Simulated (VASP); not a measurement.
Wanted: the native input for a VASP 6.6.1 run.

```
Task                   : single point
Functional             : PBE
Dispersion             : D4
Potentials or basis    : VASP PAW PBE potentials, release 64 (Pt, S)
Cutoff                 : 520 eV
k mesh                 : 9 × 9 × 5
Occupations            : fermi-dirac, width 0.05 eV
Spin                   : no spin polarisation
Dipole correction      : no
Further INCAR settings : ALGO = Normal; EDIFF = 1e-06; NBANDS = 18
```

The structure of PtS2 lies in POSCAR:

```
PtS2
1.0
    3.5840028550      0.0000000000      0.0000000000
   -1.7920014275      3.1038375196      0.0000000000
    0.0000000000      0.0000000000      4.6816528158
Pt S
1 2
Direct
    0.0000000000      0.0000000000      0.0000000000
    0.6666666667      0.3333333333      0.7420642175
    0.3333333333      0.6666666667      0.2579357825
```

These files were run (other wordings do the same):

INCAR

```
  ALGO = Normal
  EDIFF = 1E-6
  ENCUT = 520
  GGA = PE
  ISIF = 2
  ISMEAR = -1
  IVDW = 13
  LASPH = T
  LCHARG = T
  LELF = T
  LREAL = F
  LVHAR = T
  LWAVE = F
  NBANDS = 18
  NELM = 80
  PREC = Accurate
  SIGMA = 0.05
```

KPOINTS

```
k-points
0
Gamma
  9 9 5
```

Potentials or basis: VASP PAW PBE potentials, release 64 (Pt, S).

Run with:

```console
$ cat potpaw_PBE.64/Pt/POTCAR potpaw_PBE.64/S/POTCAR > POTCAR
$ mpirun -np 1 vasp_std > vasp.out
```

Results of the run:

The pressure is -0.4 GPa. The largest force is 0.040 eV/Å and the dispersion energy per atom is -0.463 eV.

Caveat: pairwise dispersion overbinds metals, which lowers pressure and volume.

Wall time 56 s on 1 thread of AMD EPYC 7R43 64-Core Processor (Zen 3), with other jobs on the host, peak memory 0.16 GiB.
